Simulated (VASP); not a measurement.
Zn2C, 3 atoms in the cell. The structure is cubic, space group Fm-3m (No. 225). The conventional cell has a = 5.290 Å, b = 5.290 Å, c = 5.290 Å, α = 90.00°, β = 90.00°, γ = 90.00°. C (site symmetry m-3m) has 8 Zn at 2.29 Å within 3.0 Å. Zn (site symmetry -43m) has 4 C at 2.29 Å and 6 Zn at 2.65 Å within 3.0 Å.  This cell differs from its parent crystal: strain +2.6%.

- Program: VASP 6.6.1
- Task: single point
- Functional: PBE
- Potentials or basis: VASP PAW PBE potentials, release 64 (C, Zn)
- Cutoff: 600 eV
- k mesh: 8 × 8 × 8
- Occupations: fermi-dirac, width 0.02 eV
- Spin: no spin polarisation
- Dipole correction: no
- Further INCAR settings: ALGO = Normal; EDIFF = 1e-06; NBANDS = 21

Potentials or basis: VASP PAW PBE potentials, release 64 (C, Zn).

Launch:

```console
$ cat potpaw_PBE.64/C/POTCAR potpaw_PBE.64/Zn/POTCAR > POTCAR
$ mpirun -np 1 vasp_std > vasp.out
```

Hardware: 1 thread of Intel(R) Xeon(R) Processor (Emerald Rapids) (shared host).

Q: How long does it take, and how much memory?

A: Wall time 22 s on 1 thread of Intel(R) Xeon(R) Processor (Emerald Rapids), on a shared host, peak memory 0.18 GiB. Counts: scf iterations 12, k points 29.
